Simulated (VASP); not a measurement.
# TmB3Au (P6_3/mmc) in VASP: single point with PBE

Aim: the single point of TmB3Au with PBE.

Program: VASP 6.6.1. These are calculated values, not measurements. Logs are shortened: lines on timing, memory, paths and dates and some standing lists are left out, and cuts for length are marked.

### 1 The cell of the first run

Symmetry: P6_3/mmc, No. 194, hexagonal system. Conventional cell: a = 5.071 Å, b = 5.071 Å, c = 5.431 Å, α = 90.00°, β = 90.00°, γ = 120.00°. Within 3.4 Å of Tm (site symmetry -6m2) lie 12 B at 2.58 to 2.88 Å and 6 Au at 3.23 Å. Within 2.2 Å of B (site symmetry mm2) lie 2 B at 1.67 Å. Au (site symmetry -3m) has 6 B at 2.39 Å and 2 Au at 2.72 Å and 6 Tm at 3.23 Å within 3.3 Å.

### 2 Single point, PBE

Input file POSCAR:

```
TmB3Au
1.0
    5.0706466155      0.0000000000      0.0000000000
   -2.5353233077      4.3913087826      0.0000000000
    0.0000000000      0.0000000000      5.4311464451
Tm B Au
2 6 2
Direct
    0.3333333333      0.6666666667      0.7500000000
    0.6666666667      0.3333333333      0.2500000000
    0.2237067775      0.7762932225      0.2500000000
    0.4474135551      0.2237067775      0.7500000000
    0.2237067775      0.4474135551      0.2500000000
    0.7762932225      0.2237067775      0.7500000000
    0.5525864449      0.7762932225      0.2500000000
    0.7762932225      0.5525864449      0.7500000000
    0.0000000000      0.0000000000      0.0000000000
    0.0000000000      0.0000000000      0.5000000000
```

Input file INCAR.step1:

```
ALGO = Normal
EDIFF = 1E-6
ENCUT = 420
GGA = PE
GGA_COMPAT = False
ISIF = 2
ISMEAR = 0
LASPH = True
LCHARG = True
LMAXMIX = 6
LORBIT = 11
LREAL = False
LWAVE = False
NBANDS = 40
NEDOS = 2001
NELM = 200
PREC = Accurate
SIGMA = 0.1
```

Input file KPOINTS.step1:

```
k-points
0
Gamma
  6 6 6
```

Input file INCAR.step2:

```
ALGO = Normal
EDIFF = 1E-6
ENCUT = 420
GGA = PE
GGA_COMPAT = False
ICHARG = 11
ISIF = 2
ISMEAR = -5
LASPH = True
LCHARG = False
LMAXMIX = 6
LORBIT = 11
LREAL = False
LWAVE = False
NEDOS = 1001
NELM = 200
PREC = Accurate
SIGMA = 0.1
```

Input file KPOINTS.step2:

```
k-points
0
Gamma
  9 9 9
```

Potentials or basis: VASP PAW PBE potentials, release 64 (Tm_3, B, Au), 4f in core.

On the command line:

```console
> cat potpaw_PBE.64/Tm_3/POTCAR potpaw_PBE.64/B/POTCAR potpaw_PBE.64/Au/POTCAR > POTCAR
> cp INCAR.step1 INCAR
> cp KPOINTS.step1 KPOINTS
> mpirun -np 1 vasp_std > vasp.out
> cp INCAR.step2 INCAR
> cp KPOINTS.step2 KPOINTS
> mpirun -np 1 vasp_std > vasp.out
```

OUTCAR:

```text
EDIFF = 1E-6
   ENCUT = 420
   GGA = PE
   ICHARG = 11
   ISIF = 2
   ISMEAR = -5
   LASPH = True
   LORBIT = 11
   LREAL = False
   NELM = 200
   PREC = Accurate

 ion  position               nearest neighbor table
   1  0.333  0.667  0.750-   4 2.58   8 2.58   6 2.58   6 2.58   4 2.58   8 2.58   5 2.88   5 2.88
                             3 2.88   3 2.88   7 2.88   7 2.88  10 3.23   9 3.23   9 3.23  10 3.23
   2  0.667  0.333  0.250-   7 2.58   5 2.58   3 2.58   3 2.58   7 2.58   5 2.58   8 2.88   8 2.88
                             6 2.88   6 2.88   4 2.88   4 2.88  10 3.23   9 3.23   9 3.23  10 3.23
   3  0.224  0.776  0.250-   5 1.67   7 1.67   9 2.39  10 2.39   2 2.58   2 2.58   1 2.88   1 2.88

   4  0.447  0.224  0.750-   8 1.67   6 1.67   9 2.39  10 2.39   1 2.58   1 2.58   2 2.88   2 2.88

   5  0.224  0.447  0.250-   3 1.67   7 1.67   9 2.39  10 2.39   2 2.58   2 2.58   1 2.88   1 2.88

   6  0.776  0.224  0.750-   8 1.67   4 1.67   9 2.39  10 2.39   1 2.58   1 2.58   2 2.88   2 2.88

   7  0.553  0.776  0.250-   5 1.67   3 1.67   9 2.39  10 2.39   2 2.58   2 2.58   1 2.88   1 2.88

   8  0.776  0.553  0.750-   6 1.67   4 1.67   9 2.39  10 2.39   1 2.58   1 2.58   2 2.88   2 2.88

   9  0.000  0.000  0.000-   3 2.39   6 2.39   5 2.39   8 2.39   7 2.39   4 2.39  10 2.72  10 2.72
                             1 3.23   2 3.23   1 3.23   2 3.23   2 3.23   1 3.23
  10  0.000  0.000  0.500-   3 2.39   6 2.39   5 2.39   8 2.39   7 2.39   4 2.39   9 2.72   9 2.72
                             1 3.23   2 3.23   1 3.23   2 3.23   2 3.23   1 3.23

  LATTYP: Found a hexagonal cell.
 ALAT       =     5.0706466155
 C/A-ratio  =     1.0710954355

  Lattice vectors:

 A1 = (   5.0706466155,   0.0000000000,   0.0000000000)
 A2 = (  -2.5353233077,   4.3913087826,   0.0000000000)
 A3 = (   0.0000000000,   0.0000000000,   5.4311464451)

Analysis of symmetry for initial positions (statically):
=====================================================================
 Subroutine PRICEL returns:
 Original cell was already a primitive cell.

 Routine SETGRP: Setting up the symmetry group for a
 hexagonal supercell.

 Subroutine GETGRP returns: Found 24 space group operations
 (whereof 12 operations were pure point group operations)
 out of a pool of 24 trial point group operations.

The static configuration has the point symmetry D_3d.
 The point group associated with its full space group is D_6h.

Analysis of symmetry for dynamics (positions and initial velocities):
=====================================================================
 Subroutine PRICEL returns:
 Original cell was already a primitive cell.

 Routine SETGRP: Setting up the symmetry group for a
 hexagonal supercell.

 Subroutine GETGRP returns: Found 24 space group operations
 (whereof 12 operations were pure point group operations)
 out of a pool of 24 trial point group operations.

The dynamic configuration has the point symmetry D_3d.
 The point group associated with its full space group is D_6h.

 Subroutine INISYM returns: Found 24 space group operations
 (whereof 12 operations are pure point group operations),
 and found     1 'primitive' translations

----------------------------------------------------------------------------------------

                                     Primitive cell

  volume of cell :     120.9341

  direct lattice vectors                    reciprocal lattice vectors
     5.070646616  0.000000000  0.000000000     0.197213507  0.113861271  0.000000000
    -2.535323308  4.391308783  0.000000000     0.000000000  0.227722542  0.000000000
     0.000000000  0.000000000  5.431146445     0.000000000  0.000000000  0.184123188

  length of vectors
     5.070646616  5.070646615  5.431146445     0.227722542  0.227722542  0.184123188

  position of ions in fractional coordinates (direct lattice)
     0.333333333  0.666666667  0.750000000
     0.666666667  0.333333333  0.250000000
     0.223706777  0.776293223  0.250000000
     0.447413555  0.223706777  0.750000000
     0.223706777  0.447413555  0.250000000
     0.776293223  0.223706777  0.750000000
     0.552586445  0.776293223  0.250000000
     0.776293223  0.552586445  0.750000000
     0.000000000  0.000000000  0.000000000
     0.000000000  0.000000000  0.500000000

  ion indices of the primitive-cell ions
   primitive index   ion index
                 1           1
                 2           2
                 3           3
                 4           4
                 5           5
                 6           6
                 7           7
                 8           8
                 9           9
                10          10

----------------------------------------------------------------------------------------

 KPOINTS: k-points

Automatic generation of k-mesh.
 Grid dimensions read from file:
 generate k-points for:    9    9    9

 Generating k-lattice:

  Cartesian coordinates                     Fractional coordinates (reciprocal lattice)
     0.021912612  0.012651252  0.000000000     0.111111111  0.000000000  0.000000000
     0.000000000  0.025302505  0.000000000     0.000000000  0.111111111  0.000000000
     0.000000000  0.000000000  0.020458132     0.000000000  0.000000000  0.111111111

  Length of vectors
     0.025302505  0.025302505  0.020458132

  Shift w.r.t. Gamma in fractional coordinates (k-lattice)
     0.000000000  0.000000000  0.000000000

 TETIRR: Found    699 inequivalent tetrahedra from     4374

 Subroutine IBZKPT returns following result:
 ===========================================

 Found     60 irreducible k-points:

 Following reciprocal coordinates:
            Coordinates               Weight
  0.000000  0.000000  0.000000      1.000000
  0.111111 -0.000000  0.000000      6.000000
  0.222222 -0.000000  0.000000      6.000000
  0.333333 -0.000000  0.000000      6.000000
  0.444444 -0.000000  0.000000      6.000000
  0.111111  0.111111  0.000000      6.000000
[... 16 lines left out ...]
  0.333333  0.222222  0.111111     24.000000
  0.333333  0.333333  0.111111      4.000000
 [... further k-points ...]
   k-points           NKPTS =     60   k-points in BZ     NKDIM =     60   number of bands    NBANDS=     35
   number of dos      NEDOS =   1001   number of ions     NIONS =     10
   total plane-waves  NPLWV =  46656
   dimension x,y,z NGX =    36 NGY =   36 NGZ =   36
   dimension x,y,z NGXF=    72 NGYF=   72 NGZF=   72
   ions per type =               2   6   2
   NGX,Y,Z   is equivalent  to a cutoff of  11.80, 11.80, 11.02 a.u.
   NGXF,Y,Z  is equivalent  to a cutoff of  23.61, 23.61, 22.04 a.u.
 SYSTEM =  unknown system
   PREC   = accura    normal or accurate (medium, high low for compatibility)
   ISTART =      0    job   : 0-new  1-cont  2-samecut
   ICHARG =     11    charge: 1-file 2-atom 10-const
   ISPIN  =      1    spin polarized calculation?
   LNONCOLLINEAR =      F non collinear calculations
   LSORBIT =      F    spin-orbit coupling
   LASPH  =      T    aspherical Exc in radial PAW
   ENCUT  =  420.0 eV  30.87 Ry    5.56 a.u.   8.47  8.47  9.08*2*pi/ulx,y,z
   NELM   =    200;   NELMIN=  2; NELMDL=  0     # of ELM steps
   EDIFF  = 0.1E-05   stopping-criterion for ELM
   LREAL  =      F    real-space projection
   EDIFFG = 0.1E-04   stopping-criterion for IOM
   NSW    =      0    number of steps for IOM
   IBRION =     -1    ionic relax: 0-MD 1-quasi-New 2-CG
   NFREE  =      0    steps in history (QN), initial steepest desc. (CG)
   ISIF   =      2    stress and relaxation
   ISYM   =      2    0-nonsym 1-usesym 2-fastsym
   POTIM  = 0.5000    time-step for ionic-motion
   TEBEG  =    0.0;   TEEND  =   0.0 temperature during run
   PSTRESS=    0.0 pullay stress
   NELECT =      58.0000    total number of electrons
   NUPDOWN=      -1.0000    fix difference up-down
   EMIN   =  10.00;   EMAX   =-10.00  energy-range for DOS
   EFERMI =   0.00;   METHOD = LEGACY
   ISMEAR =    -5;   SIGMA  =   0.10  broadening in eV -4-tet -1-fermi 0-gaus
   EFERMI_NEDOS =   21; number of points for ismear=-14 and -15
   IALGO  =     38    algorithm
   IMIX   =      4    mixing-type and parameters
     AMIX     =   0.40;   BMIX     =  1.00
     AMIX_MAG =   1.60;   BMIX_MAG =  1.00
  volume/ion in A,a.u.               =      12.09        81.61
  Fermi-wavevector in a.u.,A,eV,Ry     =   1.281449  2.421587 22.342273  1.642111
  Thomas-Fermi vector in A             =   2.413818
   LORBIT       =     11    0 simple, 1 ext, 2 COOP (PROOUT), +10 PAW based schemes
   GGA     = PE    functional components
   LHFCALC =     F    Hartree Fock is set to
   AEXX    =    0.0000 exact exchange contribution
   IVDW    =     0    specifies the selected vdW correction
   LEPSILON=     F    determine dielectric tensor
   LRPA    =     F    only Hartree local field effects (RPA)
 non-spin polarized calculation
 Fermi weights with tetrahedron method with Bloechl corrections
  energy-cutoff  :      420.00
  volume of cell :      120.93
 maximum number of plane-waves:      2394
 NGX is ok and might be reduce to    36

 number of electron      58.0000000 magnetization

 Free energy of the ion-electron system (eV)
  ---------------------------------------------------
  ext. energy  EPLUGINS =         0.00000000
  ---------------------------------------------------
  free energy    TOTEN  =       -57.87545733 eV

  energy without entropy =      -57.87545733  energy(sigma->0) =      -57.87545733

 E-fermi :   6.5128     XC(G=0): -11.9151

 val. band max:        6.6383911639   @ k =   0.0000   0.0000   0.2222
 cond. band min:       6.5307761209   @ k =   0.4444  -0.0000   0.4444
 fundamental gap:     -0.1076150430
 Fermi energy:         6.5127945187

 k-point     1 :       0.0000    0.0000    0.0000
  band No.  band energies     occupation
      1     -18.0794      2.00000
      2     -17.9796      2.00000
      3     -17.9796      2.00000
      4     -17.9511      2.00000
      5     -17.9108      2.00000
      6     -17.9108      2.00000
[... 27 lines left out ...]
     34       9.6205      0.00000
     35      10.4138      0.00000

 k-point     2 :       0.1111   -0.0000    0.0000
  band No.  band energies     occupation
      1     -18.0756      2.00000
      2     -17.9808      2.00000
      3     -17.9792      2.00000
      4     -17.9544      2.00000
      5     -17.9149      2.00000
      6     -17.9102      2.00000
[... 27 lines left out ...]
     34       9.6063      0.00000
     35      10.4566      0.00000
[... 796 lines left out ...]
     34       9.7611      0.00000
     35      10.4065      0.00000

 k-point    24 :       0.3333    0.3333    0.1111
  band No.  band energies     occupation
      1     -18.0219      2.00000
      2     -18.0219      2.00000
      3     -18.0056      2.00000
      4     -17.9463      2.00000
      5     -17.9463      2.00000
      6     -17.9056      2.00000
[... 27 lines left out ...]
     34      10.1041      0.00000
     35      10.1196      0.00000

 [... further k-points ...]

------------------------ aborting loop because EDIFF is reached ----------------------------------------

  FORCE on cell =-STRESS in cart. coord.  units (eV):
  Direction    XX          YY          ZZ          XY          YZ          ZX
  --------------------------------------------------------------------------------------
  -------------------------------------------------------------------------------------
  Total        0.2358929      0.2358929     -0.4816858      0.0000000     -0.0000000     -0.0000000
  in kB        3.1251913      3.1251913     -6.3815412      0.0000000     -0.0000000     -0.0000000
  external PRESSURE =      -0.0437195 kB  Pullay stress =       0.0000000 kB

 VOLUME and BASIS-vectors are now :
 -----------------------------------------------------------------------------
  energy-cutoff  :      420.00
  volume of cell :      120.93
      direct lattice vectors                 reciprocal lattice vectors
     5.070646616  0.000000000  0.000000000     0.197213507  0.113861271  0.000000000
    -2.535323308  4.391308783  0.000000000     0.000000000  0.227722542  0.000000000
     0.000000000  0.000000000  5.431146445     0.000000000  0.000000000  0.184123188

 POSITION                                       TOTAL-FORCE (eV/Angst)
 -----------------------------------------------------------------------------------
     -0.00000      2.92754      4.07336        -0.000000      0.000000      0.000000
      2.53532      1.46377      1.35779        -0.000000      0.000000      0.000000
     -0.83382      3.40894      1.35779        -0.069095      0.039892     -0.000000
      1.70151      0.98237      4.07336        -0.069095     -0.039892     -0.000000
     -0.00000      1.96473      1.35779        -0.000000     -0.079784      0.000000
      3.36914      0.98237      4.07336         0.069095     -0.039892     -0.000000
      0.83382      3.40894      1.35779         0.069095      0.039892      0.000000
      2.53532      2.42658      4.07336         0.000000      0.079784      0.000000
      0.00000      0.00000      0.00000        -0.000000      0.000000      0.000000
      0.00000      0.00000      2.71557        -0.000000      0.000000      0.000000
 -----------------------------------------------------------------------------------
    total drift:                                0.000000     -0.000000      0.000000

  FREE ENERGIE OF THE ION-ELECTRON SYSTEM (eV)
  ---------------------------------------------------
  free  energy   TOTEN  =       -57.8754573302 eV

  energy  without entropy=      -57.8754573302  energy(sigma->0) =      -57.87545733

 total charge

# of ion       s       p       d       tot
------------------------------------------
    1        0.372   6.955   1.384   8.711
    2        0.372   6.955   1.384   8.711
    3        0.682   1.203   0.000   1.884
    4        0.682   1.203   0.000   1.884
    5        0.682   1.203   0.000   1.884
    6        0.682   1.203   0.000   1.884
    7        0.682   1.203   0.000   1.884
    8        0.682   1.203   0.000   1.884
    9        0.622   0.663   8.552   9.837
   10        0.622   0.663   8.552   9.837
--------------------------------------------------
tot          6.079  22.452  19.871  48.403
```

It took 2.7 min on 1 thread of Intel Xeon Platinum 8559C (Emerald Rapids), shared host; peak memory 0.31 GiB.

What came out:

```yaml
Valence_electrons_inside_the_program's_atomic_spheres: Tm 8.71; B 1.88; Au 9.84
```

Levels at points of the mesh, in eV from the Fermi level:
| k point | band 25 | band 26 | band 27 | band 28 | band 29 | band 30 | band 31 | band 32 | band 33 | band 34 |
| --- | --- | --- | --- | --- | --- | --- | --- | --- | --- | --- |
| (0.00, 0.00, 0.00) | -1.82 | -1.18 | -1.18 | -1.07 | 0.36 | 0.36 | 1.33 | 1.33 | 3.11 | 3.11 |

Caveat: spin-orbit coupling is left out, which moves the levels of the heavy elements; the 4f electrons are frozen in the core, so they carry no moment and show no levels. Spin polarisation is off, so any magnetic state and its effect on volume and gap are missing.
